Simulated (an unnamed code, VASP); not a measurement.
**SiBN in VASP and in the unnamed code**

```
Si B N
1.0
     2.68010    0.00000    0.00000
     0.00000    2.68010    0.00000
     0.00000    0.00000    5.12017
Si B N
1 1 1
Direct
  0.50000 0.50000 0.14724
  0.50000 0.50000 0.67038
  0.00000 0.00000 0.91616
```

Alike in both runs: task relaxation of cell and atoms; functional PBE; k mesh 6 × 6 × 4; occupations gaussian, width 0.1 eV; no spin polarisation.

```csv
,VASP,unnamed code
version,VASP 6.6.1,unnamed code
potentials or method,"VASP PAW PBE potentials, release 64 (Si, B, N), cutoff 600 eV","scalar-relativistic, plane waves, PAW"
valence electrons in the cell,12,12
```

VASP gave:

| Item | Value |
| --- | --- |
| gap on the k mesh at the Fermi level, each at its own relaxed structure (eV) | none |
| relaxed volume (Å³/atom) | 9.81 |
| relaxed length of the cell vector where the two differ most in proportion (Å) | 4.137 |

**Question.** Which values does the unnamed code return?

**Answer.** gap on the k mesh at the Fermi level, each at its own relaxed structure (eV): none; relaxed volume (Å³/atom): 9.84; relaxed length of the cell vector where the two differ most in proportion (Å): 4.141.

A gap of «none» marks a metal or a gap that the smearing closes.

The k mesh is coarse, so the values compare programs but aren't converged. Noted on VASP's run: the volume moved by over 15 %.

Cost of the runs:

|  | VASP | unnamed code |
| --- | --- | --- |
| wall time | not given | 19 s |
| run on | 1 core | 1 thread |
| processor | Intel Xeon 6975P-C (Granite Rapids) | Arm Neoverse V2 |
| launch command | `mpirun -np 1 vasp_std > vasp.out` | `dft run input.yaml --threads 1 --pin off --max-ram 2560MiB --backend cpu --events-out ev --progress --plain --runs-dir out` |

Each time is that of a single run on a shared host, so it is rough. The unnamed code's time covers its whole relaxation, of 12 steps. The unnamed code was a development build.
